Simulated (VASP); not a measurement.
Set up this calculation in VASP 6.6.1, as the native input.

* Task: relaxation of cell and atoms
* Functional: HSE06
* Potentials or basis: VASP PAW PBE potentials, release 64 (Pt)
* Cutoff: 600 eV
* k mesh: 6 × 6 × 6
* Occupations: fermi-dirac, width 0.05 eV
* Spin: no spin polarisation
* Dipole correction: no
* Grid for exact exchange (PRECFOCK): Normal
* Further INCAR settings: ALGO = Normal; EDIFF = 1e-06; IBRION = 2; EDIFFG = -0.01; NSW = 60; ISIF = 3
* Share of exact exchange: 0.25
* Screening parameter: 0.2079 1/Å

Pt:

```
CELL_PARAMETERS angstrom
-1.58422 1.58422 1.58422
1.58422 -1.58422 1.58422
1.58422 1.58422 -1.58422
ATOMIC_POSITIONS crystal
Pt 0.00000 0.00000 0.00000
```

This isn't the form of Pt at room conditions, which is fcc.

One way to write it, as run:

POSCAR

```
Pt
1.0
   -1.5842200000      1.5842200000      1.5842200000
    1.5842200000     -1.5842200000      1.5842200000
    1.5842200000      1.5842200000     -1.5842200000
Pt
1
Direct
    0.0000000000      0.0000000000      0.0000000000
```

INCAR.step1

```
SYSTEM = Pt
ALGO = Normal ; EDIFF = 1E-5
ENCUT = 600 ; GGA = PE
ISMEAR = -1 ; LASPH = .True.
LCHARG = .False. ; LREAL = .False.
LWAVE = .True. ; NBANDS = 11
NELM = 80 ; PREC = Accurate
SIGMA = 0.05
```

INCAR.step2

```
SYSTEM = Pt
ALGO = Normal ; EDIFF = 1E-6
EDIFFG = -0.01 ; ENCUT = 600
GGA = PE ; HFSCREEN = 0.2079
IBRION = 2 ; ISIF = 3
ISMEAR = -1 ; ISTART = 1
LASPH = .True. ; LCHARG = .False.
LHFCALC = .True. ; LREAL = .False.
LWAVE = .False. ; NELM = 80
NSW = 60 ; PREC = Accurate
PRECFOCK = Normal ; SIGMA = 0.05
```

KPOINTS

```
k-points
0
Gamma
  6 6 6
  0 0 0
```

Potentials or basis: VASP PAW PBE potentials, release 64 (Pt).

Command:

```bash
$ cat potpaw_PBE.64/Pt/POTCAR > POTCAR
$ cp INCAR.step1 INCAR
$ mpirun -np 1 vasp_std > vasp.out
$ cp INCAR.step2 INCAR
$ mpirun -np 1 vasp_std > vasp.out
```

It gave:

* Relaxed volume: 15.35 Å³/atom
* Relaxed cell: a = 2.712 Å, b = 2.712 Å, c = 2.712 Å, α = 109.47°, β = 109.47°, γ = 109.47°
* Space group after relaxing (to 0.1 Å): Im-3m (No. 229)
* Energy gained by relaxing: 15.6 meV/atom
* Ionic steps: 4
* Pressure after relaxing: 0.0 GPa
* Band gap on the k mesh: zero (bands 5 and 6 overlap by 2.88 eV)

Caveat: the k points lie up to 0.47 Å⁻¹ apart in the final cell, too coarse for converged energies and pressures of a metal; the PAW data sets were made with another functional, which shifts forces and pressure a little; spin-orbit coupling is left out, which moves the levels of the heavy elements.

Wall time 64 min on 1 thread of Oxide Virtual Turin-like Processor, on a shared host, peak memory 0.23 GiB.
